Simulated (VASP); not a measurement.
Al4B3P:

```
Al B P
1.0
     3.41563    0.00000    0.00000
     0.00000    3.41563    0.00000
     0.00000    0.00000    8.26114
Al B P
4 3 1
Cartesian
  0.0000 1.7078 1.3338
  1.7078 0.0000 1.3338
  0.0000 1.7078 6.9273
  1.7078 0.0000 6.9273
  1.7078 1.7078 0.0000
  0.0000 0.0000 2.4873
  0.0000 0.0000 5.7738
  1.7078 1.7078 4.1306
```

The cell was generated, and may not be a known phase.

| Property | Result |
| --- | --- |
| Program | VASP 6.6.1 |
| Task | relaxation of cell and atoms |
| Functional | PBE |
| Potentials or basis | VASP PAW PBE potentials, release 64 (Al, B, P) |
| Cutoff | 500 eV |
| k mesh | 5 × 5 × 2 |
| Occupations | gaussian, width 0.2 eV |
| Spin | no spin polarisation |

At the start: pressure 23.4 GPa; volume 12.05 Å³/atom.

Q: Where does the relaxation end?

A: Over 26 steps the energy falls by 573.3 meV/atom and the volume is 12.64 Å³/atom (+4.9 %); space group P4/mmm (No. 123, to 0.1 Å) before and after.

Step by step:
```
step  energy change (eV)  largest force (eV/Å)  pressure (GPa)  volume (Å³)
   1              0.0000                1.0289           23.43        96.38
   2             -1.7077                1.0725           -8.85       122.61
   3             -1.8315                1.1516           -3.93       115.83
   4             -2.3869                0.7055           -2.65       113.44
   5             -2.8914                1.4060            2.66       106.26
   6             -2.9289                1.2590            1.19       107.89
   7             -3.1107                1.1001           -2.23       108.97
   8             -3.1891                1.2129           -4.56       109.83
   9             -3.3532                1.6899           -7.95       111.39
  10             -3.8760                0.7845          -10.24       113.85
  11             -3.6413                2.0059           -9.88       112.60
  12             -3.8695                1.6128          -10.48       113.35
  13             -3.8938                1.3911          -10.51       113.53
  14             -3.9544                1.0172          -10.00       113.01
  15             -3.9782                0.7875           -9.32       112.47
  16             -4.0387                0.7850           -8.78       111.63
  17             -4.1998                0.7721           -7.05       109.14
  18             -4.4208                0.7331           -2.92       104.26
  19             -4.3805                0.7072            8.33        94.93
  20             -4.4868                0.6938            1.58       100.05
  21             -4.5214                0.5484            1.46       100.06
  22             -4.5599                0.4696            1.35       100.08
  23             -4.5768                0.2483            0.41       100.69
  24             -4.5832                0.0433           -0.67       101.44
  25             -4.5833                0.0381           -0.62       101.40
  26             -4.5860                0.0408           -0.31       101.09
```

Final structure:
```
Al B P
1.0
     4.03780    0.00000    0.00000
     0.00000    4.03780    0.00000
     0.00000    0.00000    6.20045
Al B P
4 3 1
Direct
  0.00000 0.50000 0.21578
  0.50000 0.00000 0.21578
  0.00000 0.50000 0.78422
  0.50000 0.00000 0.78422
  0.50000 0.50000 0.00000
  0.00000 0.00000 0.36422
  0.00000 0.00000 0.63578
  0.50000 0.50000 0.50000
```

Caveat: the k points lie up to 0.51 Å⁻¹ apart in the final cell, too coarse for converged energies and pressures of a metal; a cell axis changed by over 15 % at a fixed basis, so the end point is rough; the relaxation stopped at a loose force limit of 0.08 eV/Å, so its end isn't a converged minimum.

Run time: the PBE cell relaxation behind this (8 atoms in its input) took 8.6 min (wall time) on one MPI rank of Intel Xeon 8481C. Command: `mpirun -np 1 vasp_std > vasp.out`. The host was shared with other jobs.
